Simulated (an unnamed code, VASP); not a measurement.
**One calculation of AgCl, two programs**

```
Ag Cl
1.0
     1.83272   -5.44316    0.00000
     1.83272    5.44316    0.00000
     0.00000    0.00000    3.84393
Ag Cl
2 2
Direct
  0.39656 0.60344 0.75000
  0.60344 0.39656 0.25000
  0.86545 0.13455 0.25000
  0.13455 0.86545 0.75000
```

Change from the starting cell: volume scaled by 0.94.

Alike in both runs: task single point; functional PBE; k mesh 9 × 9 × 8; occupations fermi-dirac, width 0.03 eV; no spin polarisation.

|  | VASP | unnamed code |
| --- | --- | --- |
| version | VASP 6.6.1 | unnamed code |
| potentials or method | VASP PAW PBE potentials, release 64 (Ag, Cl), cutoff 520 eV | all-electron LAPW, scalar-relativistic |

```tsv
	VASP	unnamed code	unnamed code less VASP
pressure (GPa)	5.5	5.7	+0.18
traceless stress, the component that is largest in VASP (GPa)	-0.77	-0.83	-0.054
rms of the force components (eV/Å)	0.024	0.026	+0.0019
```

Atom by atom the forces differ by 0.002 eV/Å (rms over components). The unnamed code ran all-electron here, and VASP with PAW potentials.

Cost of the runs:

|  | VASP | unnamed code |
| --- | --- | --- |
| wall time | not given | 80 s |
| run on | 1 core | 1 thread |
| processor | Intel Xeon 6975P-C (Granite Rapids) | Intel Xeon Platinum 8488C (Sapphire Rapids) |
| launch command | `mpirun -np 1 vasp_std > vasp.out` | `dft run input.yaml --threads 1 --pin off --max-ram 6144MiB --backend cpu --events-out ev --progress --plain --runs-dir out` |

Each run was timed once on a host shared with other jobs, which can slow it. A run may also have computed things that aren't shown. The unnamed code was a development build. These times show the scale of the cost.
